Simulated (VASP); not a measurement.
# Ta6Si: single point with PBE

System: Ta6Si, a slab with vacuum.

```
Ta Si
1.0
     4.69373    0.00000    0.00000
    -2.34686    4.06489    0.00000
     0.00000    0.00000   19.98819
Ta Si
6 1
Cartesian
  2.3469 1.3550 4.0000
  0.0000 2.7099 4.9581
  0.0000 0.0000 5.9162
  2.3469 1.3550 6.7997
  0.0000 2.7099 7.6349
  0.0000 0.0000 8.4882
  0.0000 2.7099 10.0364
```

```yaml
Program: VASP 6.6.1
Task: single point
Functional: PBE
Potentials_or_basis: VASP PAW PBE potentials, release 64 (Ta_pv, Si)
Cutoff: 520 eV
k_mesh: 6 × 6 × 1
Occupations: gaussian, width 0.1 eV
Spin: no spin polarisation
Dipole_correction: yes
Further_INCAR_settings: ALGO = Normal; EDIFF = 1e-07; NBANDS = 44
```

```yaml
Largest_force: 2.577 eV/Å
Band_gap_on_the_k_mesh: zero (bands 35 and 36 overlap by 0.13 eV)
```

Forces on the atoms (eV/Å):
```
Ta   0.000  0.000  1.863
Ta   0.000  0.000 -0.569
Ta   0.000  0.000 -2.577
Ta   0.000  0.000 -0.383
Ta   0.000  0.000 -0.068
Ta   0.000  0.000  1.741
Si   0.000  0.000 -0.006
```

Levels at points of the mesh, in eV from the Fermi level:
| k point | band 33 | band 34 | band 35 | band 36 | band 37 | band 38 |
| --- | --- | --- | --- | --- | --- | --- |
| (0.00, 0.00, 0.00) | -0.54 | -0.54 | 0.04 | 0.04 | 0.10 | 0.33 |
| (0.50, 0.00, 0.00) | -0.54 | -0.53 | -0.21 | 0.02 | 0.23 | 0.60 |

It took 8.4 min on 1 thread of Intel(R) Xeon(R) Platinum 8259CL CPU @ 2.50GHz (Skylake/Cascade Lake), with other jobs on the host, peak memory 0.5 GiB.

Caveat: spin-orbit coupling is left out, which moves the levels of the heavy elements.
